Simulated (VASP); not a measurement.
Input of a VASP 6.6.1 run:

Contents of INCAR:

```
SYSTEM = Ir
  PREC = Accurate
  ENCUT = 500
  EDIFF = 1E-7
  ISMEAR = 0
  SIGMA = 0.1
  LREAL = .FALSE.
  LASPH = .TRUE.
  NELM = 120
  ALGO = Normal
  ISIF = 3
  LWAVE = .FALSE.
  LCHARG = .FALSE.
  GGA = PE
  IBRION = 2
  NSW = 100
  EDIFFG = -0.05
  GGA_COMPAT = .FALSE.
  NELMIN = 4
```

Contents of KPOINTS:

```
Automatic mesh
0
G
  8 8 8
  0 0 0
```

POSCAR

```
Ir
1.0
    0.0000000000      1.9570717070      1.9570717070
    1.9570717070      0.0000000000      1.9570717070
    1.9570717070      1.9570717070      0.0000000000
Ir
1
Direct
    0.0000000000      0.0000000000      0.0000000000
```

Potentials or basis: VASP PAW PBE potentials, release 64 (Ir).

Launch:

```bash
$ cat potpaw_PBE.64/Ir/POTCAR > POTCAR
$ mpirun -np 1 vasp_std > vasp.out
```

What does it give for the relaxed cell?

a = 2.743 Å, b = 2.743 Å, c = 2.743 Å, α = 60.00°, β = 60.00°, γ = 60.00°.

Estimate the band gap on the k mesh.

zero (an odd number of electrons rules out a gap without spin polarisation).

Estimate the space group after relaxing (to 0.1 Å).

Fm-3m (No. 225).

Step by step:
```tsv
step	energy change (eV)	largest force (eV/Å)	pressure (GPa)	volume (Å³)
1	0.0000	0.0000	-9.13	14.99
2	0.1553	0.0000	43.66	13.21
3	-0.0123	0.0000	-0.40	14.59
```

Caveat: spin-orbit coupling is left out, which moves the levels of the heavy elements.

Time and hardware: the PBE cell relaxation behind this needed 14 s on one MPI rank of Intel Xeon (Emerald Rapids). The host was shared, so the time is rough.
